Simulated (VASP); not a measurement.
# TiO2 (P4_2/mnm) in VASP: notebook

TiO2 is run at these levels: PBE+U; tasks: single point.

All numbers are computed with VASP 6.6.1; they aren't measurements. Logs are shortened: lines on timing, memory, paths and dates and some standing lists are left out, and cuts for length are marked.

## Step 1: The cell of the first run

It takes space group P4_2/mnm (No. 136, tetragonal). The conventional cell has a = 4.590 Å, b = 4.590 Å, c = 2.960 Å, α = 90.00°, β = 90.00°, γ = 90.00°. Within 2.5 Å of O (site symmetry m2m) lie 3 Ti at 1.86 to 2.12 Å and 1 O at 2.25 Å. Ti (site symmetry mmm) has 6 O at 1.86 to 2.12 Å within 2.5 Å.

## Step 2: Single point, PBE+U, collinear spin, zero start

INCAR

```
ALGO = Normal ; EDIFF = 1E-6
ENCUT = 600 ; GGA = PE
GGA_COMPAT = F ; ISIF = 2
ISMEAR = 0 ; ISPIN = 2
LASPH = T ; LCHARG = F
LDAU = T ; LDAUJ = 0 0
LDAUL = -1 2 ; LDAUPRINT = 1
LDAUTYPE = 2 ; LDAUU = 0 2.8
LMAXMIX = 4 ; LORBIT = 11
LREAL = F ; LWAVE = F
MAGMOM = 0 0 0 0 0 0 ; NBANDS = 37
NELM = 200 ; NUPDOWN = 0.0
PREC = Accurate ; SIGMA = 0.02
```

KPOINTS

```
k-points
0
Gamma
  5 5 8
```

POSCAR

```
TiO2
1.0
    4.5900000000      0.0000000000      0.0000000000
    0.0000000000      4.5900000000      0.0000000000
    0.0000000000      0.0000000000      2.9600000000
O Ti
4 2
Direct
    0.3270000000      0.3270000000      0.0000000000
    0.1730000000      0.8270000000      0.5000000000
    0.6730000000      0.6730000000      0.0000000000
    0.8270000000      0.1730000000      0.5000000000
    0.0000000000      0.0000000000      0.0000000000
    0.5000000000      0.5000000000      0.5000000000
```

Potentials or basis: VASP PAW PBE potentials, release 64 (O, Ti_sv).

Started as:

```bash
$ cat potpaw_PBE.64/O/POTCAR potpaw_PBE.64/Ti_sv/POTCAR > POTCAR
$ mpirun -np 1 vasp_std > vasp.out
```

OUTCAR:

```text
EDIFF = 1E-6
   ENCUT = 600
   GGA = PE
   ISIF = 2
   ISMEAR = 0
   ISPIN = 2
   LASPH = T
   LORBIT = 11
   LREAL = F
   NELM = 200
   NUPDOWN = 0.0
   PREC = Accurate

 ion  position               nearest neighbor table
   1  0.327  0.327  0.000-   6 1.86   6 1.86   5 2.12
   2  0.173  0.827  0.500-   5 1.86   5 1.86   6 2.12
   3  0.673  0.673  0.000-   6 1.86   6 1.86   5 2.12
   4  0.827  0.173  0.500-   5 1.86   5 1.86   6 2.12
   5  0.000  0.000  0.000-   2 1.86   4 1.86   2 1.86   4 1.86   3 2.12   1 2.12
   6  0.500  0.500  0.500-   1 1.86   3 1.86   1 1.86   3 1.86   2 2.12   4 2.12

  LATTYP: Found a simple tetragonal cell.
 ALAT       =     4.5900000000
 C/A-ratio  =     0.6448801743

  Lattice vectors:

 A1 = (   4.5900000000,   0.0000000000,   0.0000000000)
 A2 = (   0.0000000000,   4.5900000000,   0.0000000000)
 A3 = (   0.0000000000,   0.0000000000,   2.9600000000)

Analysis of symmetry for initial positions (statically):
=====================================================================
 Subroutine PRICEL returns:
 Original cell was already a primitive cell.

 Routine SETGRP: Setting up the symmetry group for a
 simple tetragonal supercell.

 Subroutine GETGRP returns: Found 16 space group operations
 (whereof  8 operations were pure point group operations)
 out of a pool of 16 trial point group operations.

The static configuration has the point symmetry D_2h.
 The point group associated with its full space group is D_4h.

Analysis of symmetry for dynamics (positions and initial velocities):
=====================================================================
 Subroutine PRICEL returns:
 Original cell was already a primitive cell.

 Routine SETGRP: Setting up the symmetry group for a
 simple tetragonal supercell.

 Subroutine GETGRP returns: Found 16 space group operations
 (whereof  8 operations were pure point group operations)
 out of a pool of 16 trial point group operations.

The dynamic configuration has the point symmetry D_2h.
 The point group associated with its full space group is D_4h.

Analysis of structural, dynamic, and magnetic symmetry:
=====================================================================
 Subroutine PRICEL returns:
 Original cell was already a primitive cell.

 Routine SETGRP: Setting up the symmetry group for a
 simple tetragonal supercell.

 Subroutine GETGRP returns: Found 16 space group operations
 (whereof  8 operations were pure point group operations)
 out of a pool of 16 trial point group operations.

The overall configuration has the point symmetry D_2h.
 The point group associated with its full space group is D_4h.

 Subroutine INISYM returns: Found 16 space group operations
 (whereof  8 operations are pure point group operations),
 and found     1 'primitive' translations

----------------------------------------------------------------------------------------

                                     Primitive cell

  volume of cell :      62.3616

  direct lattice vectors                    reciprocal lattice vectors
[... 160 lines left out ...]
 occupancies and eigenvectors

  o =  0.0988  v =  0.0000  0.0000  0.0000  0.0000  0.0000  0.0000  0.0000  0.0000  0.0000  1.0000      0.0000  0.0000  0.0000  0.0000  0.0000  0.0000  0.0000  0.0000  0.0000  0.0000
  o =  0.0988  v =  0.0000  0.0000  0.0000  0.0000  1.0000  0.0000  0.0000  0.0000  0.0000  0.0000      0.0000  0.0000  0.0000  0.0000  0.0000  0.0000  0.0000  0.0000  0.0000  0.0000
  o =  0.0998  v = -0.6463  0.0000 -0.7631  0.0000  0.0000  0.0000  0.0000  0.0000  0.0000  0.0000      0.0000  0.0000  0.0000  0.0000  0.0000  0.0000  0.0000  0.0000  0.0000  0.0000
  o =  0.0998  v =  0.0000  0.0000  0.0000  0.0000  0.0000 -0.6463  0.0000 -0.7631  0.0000  0.0000      0.0000  0.0000  0.0000  0.0000  0.0000  0.0000  0.0000  0.0000  0.0000  0.0000
  o =  0.1150  v =  0.0000  0.0000  0.0000  0.0000  0.0000  0.0000  0.7071  0.0000  0.7071  0.0000      0.0000  0.0000  0.0000  0.0000  0.0000  0.0000  0.0000  0.0000  0.0000  0.0000
  o =  0.1150  v =  0.0000 -0.7071  0.0000 -0.7071  0.0000  0.0000  0.0000  0.0000  0.0000  0.0000      0.0000  0.0000  0.0000  0.0000  0.0000  0.0000  0.0000  0.0000  0.0000  0.0000
  o =  0.2304  v = -0.7631 -0.0000  0.6463  0.0000 -0.0000  0.0000  0.0000  0.0000  0.0000  0.0000      0.0000  0.0000  0.0000  0.0000  0.0000  0.0000  0.0000  0.0000  0.0000  0.0000
  o =  0.2304  v =  0.0000  0.0000  0.0000  0.0000  0.0000 -0.7631 -0.0000  0.6463  0.0000 -0.0000      0.0000  0.0000  0.0000  0.0000  0.0000  0.0000  0.0000  0.0000  0.0000  0.0000
  o =  0.3240  v =  0.0000  0.0000  0.0000  0.0000  0.0000  0.0000  0.7071  0.0000 -0.7071  0.0000      0.0000  0.0000  0.0000  0.0000  0.0000  0.0000  0.0000  0.0000  0.0000  0.0000
  o =  0.3240  v =  0.0000  0.7071  0.0000 -0.7071 -0.0000  0.0000  0.0000  0.0000  0.0000  0.0000      0.0000  0.0000  0.0000  0.0000  0.0000  0.0000  0.0000  0.0000  0.0000  0.0000

atom =   6  type =  2  l = 2

 onsite density matrix

spin component  1

  0.1758  0.0000  0.0644  0.0000  0.0000
  0.0000  0.2195  0.0000  0.1045  0.0000
  0.0644  0.0000  0.1543  0.0000 -0.0000
  0.0000  0.1045  0.0000  0.2195  0.0000
  0.0000  0.0000 -0.0000  0.0000  0.0988

spin component  2

  0.1758  0.0000  0.0644  0.0000  0.0000
  0.0000  0.2195  0.0000  0.1045  0.0000
  0.0644  0.0000  0.1543  0.0000 -0.0000
  0.0000  0.1045  0.0000  0.2195  0.0000
  0.0000  0.0000 -0.0000  0.0000  0.0988

 occupancies and eigenvectors

  o =  0.0988  v =  0.0000  0.0000  0.0000  0.0000  0.0000  0.0000  0.0000 -0.0000  0.0000 -1.0000      0.0000  0.0000  0.0000  0.0000  0.0000  0.0000  0.0000  0.0000  0.0000  0.0000
  o =  0.0988  v =  0.0000  0.0000 -0.0000  0.0000 -1.0000  0.0000  0.0000  0.0000  0.0000  0.0000      0.0000  0.0000  0.0000  0.0000  0.0000  0.0000  0.0000  0.0000  0.0000  0.0000
  o =  0.0998  v = -0.6463  0.0000  0.7631  0.0000 -0.0000  0.0000  0.0000  0.0000  0.0000  0.0000      0.0000  0.0000  0.0000  0.0000  0.0000  0.0000  0.0000  0.0000  0.0000  0.0000
  o =  0.0998  v =  0.0000  0.0000  0.0000  0.0000  0.0000 -0.6463  0.0000  0.7631  0.0000 -0.0000      0.0000  0.0000  0.0000  0.0000  0.0000  0.0000  0.0000  0.0000  0.0000  0.0000
  o =  0.1150  v =  0.0000  0.0000  0.0000  0.0000  0.0000  0.0000  0.7071  0.0000 -0.7071  0.0000      0.0000  0.0000  0.0000  0.0000  0.0000  0.0000  0.0000  0.0000  0.0000  0.0000
  o =  0.1150  v =  0.0000  0.7071  0.0000 -0.7071  0.0000  0.0000  0.0000  0.0000  0.0000  0.0000      0.0000  0.0000  0.0000  0.0000  0.0000  0.0000  0.0000  0.0000  0.0000  0.0000
  o =  0.2304  v = -0.7631 -0.0000 -0.6463  0.0000  0.0000  0.0000  0.0000  0.0000  0.0000  0.0000      0.0000  0.0000  0.0000  0.0000  0.0000  0.0000  0.0000  0.0000  0.0000  0.0000
  o =  0.2304  v =  0.0000  0.0000  0.0000  0.0000  0.0000 -0.7631 -0.0000 -0.6463  0.0000  0.0000      0.0000  0.0000  0.0000  0.0000  0.0000  0.0000  0.0000  0.0000  0.0000  0.0000
  o =  0.3240  v =  0.0000  0.0000  0.0000  0.0000  0.0000  0.0000  0.7071  0.0000  0.7071  0.0000      0.0000  0.0000  0.0000  0.0000  0.0000  0.0000  0.0000  0.0000  0.0000  0.0000
  o =  0.3240  v =  0.0000  0.7071  0.0000  0.7071  0.0000  0.0000  0.0000  0.0000  0.0000  0.0000      0.0000  0.0000  0.0000  0.0000  0.0000  0.0000  0.0000  0.0000  0.0000  0.0000

 number of electron      47.9999987 magnetization       0.0000000

 Free energy of the ion-electron system (eV)
  ---------------------------------------------------
  ext. energy  EPLUGINS =         0.00000000
  ---------------------------------------------------
  free energy    TOTEN  =       -48.67060505 eV

  energy without entropy =      -48.67060505  energy(sigma->0) =      -48.67060505

 E-fermi :   4.9181     XC(G=0): -11.3539

 val. band max:        4.7917254884   @ k =   0.2000   0.2000   0.0000
 cond. band min:       7.5571534114   @ k =   0.4000   0.2000   0.5000
 fundamental gap:      2.7654279231
 Fermi energy:         4.9180845580

 spin component 1

 k-point     1 :       0.0000    0.0000    0.0000
  band No.  band energies     occupation
      1     -52.3091      1.00000
      2     -52.2931      1.00000
      3     -28.6447      1.00000
      4     -28.6447      1.00000
      5     -28.4320      1.00000
      6     -28.4320      1.00000
[... 1865 lines left out ...]
     35      16.3437      0.00000
     36      16.6687      0.00000

 [... further k-points ...]

 [bands above 36 left out]

------------------------ aborting loop because EDIFF is reached ----------------------------------------

  FORCE on cell =-STRESS in cart. coord.  units (eV):
  Direction    XX          YY          ZZ          XY          YZ          ZX
  --------------------------------------------------------------------------------------
  -------------------------------------------------------------------------------------
  Total        8.2892811      8.2892811     13.9069962      0.0000000      0.0000000      0.0000000
  in kB      212.9660455    212.9660455    357.2949162      0.0000000      0.0000000      0.0000000
  external PRESSURE =     261.0756690 kB  Pullay stress =       0.0000000 kB

 VOLUME and BASIS-vectors are now :
 -----------------------------------------------------------------------------
  energy-cutoff  :      600.00
  volume of cell :       62.36
      direct lattice vectors                 reciprocal lattice vectors
     4.590000000  0.000000000  0.000000000     0.217864924  0.000000000  0.000000000
     0.000000000  4.590000000  0.000000000     0.000000000  0.217864924  0.000000000
     0.000000000  0.000000000  2.960000000     0.000000000  0.000000000  0.337837838

 POSITION                                       TOTAL-FORCE (eV/Angst)
 -----------------------------------------------------------------------------------
      1.50093      1.50093      0.00000        -3.029209     -3.029209      0.000000
      0.79407      3.79593      1.48000         3.029209     -3.029209      0.000000
      3.08907      3.08907      0.00000         3.029209      3.029209      0.000000
      3.79593      0.79407      1.48000        -3.029209      3.029209      0.000000
      0.00000      0.00000      0.00000         0.000000      0.000000      0.000000
      2.29500      2.29500      1.48000         0.000000      0.000000      0.000000
 -----------------------------------------------------------------------------------
    total drift:                                0.000000      0.000000     -0.000000

  FREE ENERGIE OF THE ION-ELECTRON SYSTEM (eV)
  ---------------------------------------------------
  free  energy   TOTEN  =       -48.6706050473 eV

  energy  without entropy=      -48.6706050473  energy(sigma->0) =      -48.67060505

 total charge

# of ion       s       p       d       tot
------------------------------------------
    1        1.574   3.552   0.000   5.126
    2        1.574   3.552   0.000   5.126
    3        1.574   3.552   0.000   5.126
    4        1.574   3.552   0.000   5.126
    5        2.242   6.355   1.705  10.301
    6        2.242   6.355   1.705  10.301
--------------------------------------------------
tot         10.779  26.918   3.409  41.106

 magnetization (x)

# of ion       s       p       d       tot
------------------------------------------
    1       -0.000   0.000   0.000   0.000
    2       -0.000   0.000   0.000   0.000
    3       -0.000   0.000   0.000   0.000
    4       -0.000   0.000   0.000   0.000
    5       -0.000   0.000  -0.000  -0.000
    6       -0.000   0.000  -0.000  -0.000
--------------------------------------------------
tot         -0.000   0.000  -0.000   0.000
```

Run time: 5.5 min. Hardware: 1 thread of Oxide Virtual Turin-like, shared host; peak memory 0.26 GiB.

What came out:

```
Free energy                                           : -48.6706 eV
Pressure                                              : 26.1 GPa
Largest force                                         : 4.284 eV/Å
Net moment                                            : 0.00 μB per cell
Valence electrons inside the program's atomic spheres : O 5.13; Ti 10.30
```

Forces in eV/Å, atoms in the order of the input:
```
O   -3.029 -3.029  0.000
O    3.029 -3.029  0.000
O    3.029  3.029  0.000
O   -3.029  3.029  0.000
Ti   0.000  0.000  0.000
Ti   0.000  0.000  0.000
```

Eigenvalues of the final occupation matrices:
```
    site  spin  trace               eigenvalues
site 5 d     1   0.87  0.10 0.10 0.11 0.23 0.32
site 5 d     2   0.87  0.10 0.10 0.11 0.23 0.32
site 6 d     1   0.87  0.10 0.10 0.11 0.23 0.32
site 6 d     2   0.87  0.10 0.10 0.11 0.23 0.32
```

Caveat: the stress differs along the axes, from 21 to 36 GPa; the total moment is fixed, so each spin has its own Fermi level; forces of over 1 eV/Å act on the atoms, so gaps and moduli don't describe the material at rest.

(Part 1 of 2 ends here.)
